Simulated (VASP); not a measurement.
A run of VASP 6.6.1 is set up as follows.

The input INCAR:

```
PREC = Accurate
ENCUT = 600
EDIFF = 1E-6
ISMEAR = 0
SIGMA = 0.1
LREAL = False
LASPH = True
NELM = 60
ALGO = Normal
ISIF = 3
LWAVE = False
LCHARG = False
GGA = PE
IBRION = 2
NSW = 100
EDIFFG = -0.01
```

KPOINTS

```
regular mesh
0
Gamma
  18 18 16
```

POSCAR

```
NbP
1.0
    3.3424315740      0.0000000000      0.0000000000
   -1.6712157870      2.8946306535      0.0000000000
    0.0000000000      0.0000000000      3.3212445653
Nb P
1 1
Direct
    0.0000000000      0.0000000000      0.5000000000
    0.6666666667      0.3333333333      0.0000000000
```

Potentials or basis: VASP PAW PBE potentials, release 64 (Nb_sv, P).

Command:

```sh
$ cat potpaw_PBE.64/Nb_sv/POTCAR potpaw_PBE.64/P/POTCAR > POTCAR
$ mpirun -np 1 vasp_std > vasp.out
```

Q: Predict the relaxed cell.

A: a = 3.327 Å, b = 3.327 Å, c = 3.340 Å, α = 90.00°, β = 90.00°, γ = 120.00°.

Q: Estimate the relaxed volume.

A: 16.01 Å³/atom.

Q: Predict the space group after relaxing (to 0.1 Å).

A: P-6m2 (No. 187).

The path:
| step | energy change (eV) | largest force (eV/Å) | pressure (GPa) | volume (Å³) |
| --- | --- | --- | --- | --- |
| 1 | 0.0000 | 0.0000 | -0.27 | 32.13 |
| 2 | -0.0012 | 0.0000 | 0.17 | 32.01 |
| 3 | -0.0012 | 0.0000 | 0.23 | 31.99 |
| 4 | -0.0012 | 0.0000 | -0.39 | 32.09 |
| 5 | -0.0013 | 0.0000 | 0.00 | 32.02 |

Run time: the PBE cell relaxation behind this (2 atoms in its input) took 3.1 min of wall time on one MPI rank of Intel Xeon 6975P-C (Granite Rapids). The host was shared, so the time is rough.
